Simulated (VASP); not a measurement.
A run of VASP 6.6.1:

File INCAR:

```
PREC     = Accurate       # precision mode
ENCUT    = 520            # plane-wave cutoff, eV
EDIFF    = 1E-7           # SCF threshold, eV
ISMEAR   = 0              # smearing method
SIGMA    = 0.01           # smearing width, eV
LREAL    = False          # projectors in reciprocal space
LASPH    = True           # aspherical terms in the spheres
NELM     = 80             # most SCF steps
ALGO     = Normal         # electronic algorithm
ISIF     = 2              # what is computed and relaxed
LWAVE    = False          # write WAVECAR
LCHARG   = True           # write CHGCAR
LDIPOL   = True         
IDIPOL   = 3            
DIPOL    = 0.5 0.5 0.312
GGA      = PE             # functional
LELF     = True           # ELF
LVHAR    = True         
LVACPOTAV= True         
NBANDS   = 20             # bands
```

Contents of KPOINTS:

```
Automatic mesh
0
Gamma
  12 12 1
```

The input POSCAR:

```
SnO2
1.0
    3.0620985284      0.0000000000      0.0000000000
   -1.5310492642      2.6518551145      0.0000000000
    0.0000000000      0.0000000000     28.8864204808
Sn O
1 2
Direct
    0.3333333333      0.6666666667      0.3115650832
    0.6666666667      0.3333333333      0.3533667819
    0.6666666667      0.3333333333      0.2697633845
```

Potentials or basis: VASP PAW PBE potentials, release 64 (Sn_d, O).

Launch:

```console
$ cat potpaw_PBE.64/Sn_d/POTCAR potpaw_PBE.64/O/POTCAR > POTCAR
$ mpirun -np 1 vasp_std > vasp.out
```

Hardware: 1 thread of Intel(R) Xeon(R) 6975P-C (Granite Rapids), on a shared host.

**Question.** Estimate the wall time of this run.

**Answer.** It took 65 s on 1 thread of Intel(R) Xeon(R) 6975P-C (Granite Rapids) (shared host), peak memory 0.36 GiB. Counts: scf iterations 21, k points 19.
